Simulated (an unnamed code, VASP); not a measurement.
**BaF2: VASP beside the unnamed code**

```
Ba F
1.0
     0.00000    3.10005    3.10005
     3.10005    0.00000    3.10005
     3.10005    3.10005    0.00000
Ba F
1 2
Direct
  0.00000 0.00000 0.00000
  0.75000 0.75000 0.75000
  0.25000 0.25000 0.25000
```

Alike in both runs: task single point; functional PBE; k mesh 8 × 8 × 8; occupations gaussian, width 0.024 eV; no spin polarisation.

|  | VASP | unnamed code |
| --- | --- | --- |
| version | VASP 6.6.1 | unnamed code |
| potentials or method | VASP PAW PBE potentials, release 64 (Ba_sv, F) | unnamed-code PAW |
| plane-wave cutoff (eV) | 600 | 420 |
| valence electrons in the cell | 24 | 24 |

The unnamed code gave:

| Item | Value |
| --- | --- |
| gap on the k mesh at the Fermi level (eV) | 6.83 |
| least direct gap on the mesh (eV) | 6.93 |
| pressure (GPa) | 1.3 |

Question: Estimate VASP's values.

Answer: gap on the k mesh at the Fermi level (eV): 6.76; least direct gap on the mesh (eV): 6.84; pressure (GPa): 2.3.

Spin-orbit coupling is off throughout.

Run times:

|  | VASP | unnamed code |
| --- | --- | --- |
| wall time | not given | 0.49 s |
| run on | 1 core | 2 threads |
| processor | Intel Xeon 8259CL | AMD EPYC 9R45 (Zen 5) |
| launch command | `mpirun -np 1 vasp_std > vasp.out` | `dft run input.yaml --threads 2 --pin off --max-ram 5632MiB --backend cpu --events-out ev --progress --plain --runs-dir out` |

Each time is that of a single run on a shared host, so it is rough. A time includes anything else that the run computed. The unnamed code was a development build.
